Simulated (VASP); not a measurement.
Wanted: the native input for a VASP 6.6.1 run.

* Task: single point
* Functional: PBE
* Potentials or basis: VASP PAW PBE potentials, release 64 (Li_sv, Ta_pv)
* Cutoff: 520 eV
* k mesh: 6 × 6 × 4
* Occupations: gaussian, width 0.1 eV
* Spin: no spin polarisation
* Dipole correction: no
* Further INCAR settings: ALGO = Normal; EDIFF = 1e-06; NBANDS = 30

The structure of Li3Ta lies in POSCAR:

```
Li3Ta
1.0
    5.3691007805      0.0000000000      0.0000000000
   -2.6845503903      4.6497776714      0.0000000000
    0.0000000000      0.0000000000      4.3095317874
Li Ta
6 2
Direct
    0.8330000000      0.6660000000      0.2500000000
    0.1670000000      0.8330000000      0.7500000000
    0.3340000000      0.1670000000      0.2500000000
    0.1670000000      0.3340000000      0.7500000000
    0.8330000000      0.1670000000      0.2500000000
    0.6660000000      0.8330000000      0.7500000000
    0.3333333333      0.6666666667      0.2500000000
    0.6666666667      0.3333333333      0.7500000000
```

One way to write it, as run:

INCAR

```
SYSTEM = Li3Ta
ALGO     = Normal         ! electronic algorithm
EDIFF    = 1E-6           ! SCF threshold, eV
ENCUT    = 520            ! plane-wave cutoff, eV
GGA      = PE             ! functional
ISIF     = 2              ! what is computed and relaxed
ISMEAR   = 0              ! smearing method
LASPH    = .TRUE.         ! aspherical terms in the spheres
LCHARG   = .FALSE.        ! write CHGCAR
LREAL    = .FALSE.        ! projectors in reciprocal space
LWAVE    = .FALSE.        ! write WAVECAR
NBANDS   = 30             ! bands
NELM     = 80             ! most SCF steps
PREC     = Accurate       ! precision mode
SIGMA    = 0.1            ! smearing width, eV
```

KPOINTS

```
k-points
0
G
  6 6 4
  0 0 0
```

Potentials or basis: VASP PAW PBE potentials, release 64 (Li_sv, Ta_pv).

The run is started by

```sh
$ cat potpaw_PBE.64/Li_sv/POTCAR potpaw_PBE.64/Ta_pv/POTCAR > POTCAR
$ mpirun -np 1 vasp_std > vasp.out
```

Results of the run:

```
Largest force          : 0.290 eV/Å
Band gap on the k mesh : zero (bands 20 and 21 overlap by 0.79 eV)
```

Caveat: the k points lie up to 0.36 Å⁻¹ apart, too coarse for converged energies and pressures of a metal; spin-orbit coupling is left out, which moves the levels of the heavy elements.

Run time: 90 s on 1 thread of Oxide Virtual Turin-like Processor, on a shared host, peak memory 0.2 GiB.
